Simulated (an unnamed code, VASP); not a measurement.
## One calculation of AgBr, two programs

Contents of INCAR:

```
ALGO     = Normal         # electronic algorithm
EDIFF    = 1E-6           # SCF threshold, eV
ENCUT    = 500            # plane-wave cutoff, eV
GGA      = PE             # functional
GGA_COMPAT= False        
ISIF     = 2              # what is computed and relaxed
ISMEAR   = -1             # smearing method
LASPH    = True           # aspherical terms in the spheres
LCHARG   = False          # write CHGCAR
LREAL    = False          # projectors in reciprocal space
LWAVE    = False          # write WAVECAR
NBANDS   = 16             # bands
NELM     = 120            # most SCF steps
PREC     = Accurate       # precision mode
SIGMA    = 0.02           # smearing width, eV
```

Contents of KPOINTS:

```
k-points
0
Gamma
  7 7 7
```

The input POSCAR:

```
AgBr
1.0
    0.0000000000      2.8617963323      2.8617963323
    2.8617963323      0.0000000000      2.8617963323
    2.8617963323      2.8617963323      0.0000000000
Ag Br
1 1
Direct
    0.5000000000      0.5000000000      0.5000000000
    0.0000000000      0.0000000000      0.0000000000
```

Input for the unnamed code:

```yaml
crystal:
  lattice:
    - [0.0, 2.8617963323, 2.8617963323]
    - [2.8617963323, 0.0, 2.8617963323]
    - [2.8617963323, 2.8617963323, 0.0]
  atoms:
    - { symbol: Ag, position: [0.5, 0.5, 0.5] }
    - { symbol: Br, position: [0.0, 0.0, 0.0] }
kpoints:
  mp_grid: { grid: [7, 7, 7] }
scf:
  occupations: { method: fermi_dirac, width: 0.02 }
hamiltonian:
  xc: pbe
  pseudopotentials: { kind: all_electron, lapw: { basis_error: 0.0005 } }
output:
  forces: true
  stress: true
  eigenvalues: true
```

Change from the starting cell: volume scaled by 0.975.

Alike in both runs: task single point; functional PBE; k mesh 7 × 7 × 7; occupations fermi-dirac, width 0.02 eV; no spin polarisation.

```csv
,VASP,unnamed code
version,VASP 6.6.1,unnamed code
potentials or method,"VASP PAW PBE potentials, release 64 (Ag, Br), cutoff 500 eV","all-electron LAPW, scalar-relativistic"
```

|  | VASP | unnamed code | unnamed code less VASP |
| --- | --- | --- | --- |
| gap on the k mesh at the Fermi level (eV) | 0.74 | 0.75 | +0.002 |
| pressure (GPa) | 2.7 | 2.8 | +0.04 |

The unnamed code ran all-electron here, and VASP with PAW potentials.

Time and hardware:

- unnamed code: 8.1 s of wall time on 1 thread of an Arm Neoverse V1, started by `dft run input.yaml --threads 1 --pin off --max-ram 2048MiB --backend cpu --events-out ev --progress --plain --runs-dir out`.

Each run was timed once on a shared host, so it is rough. A run may also have computed things that aren't shown. The unnamed code was a development build. These times show the scale of the cost.
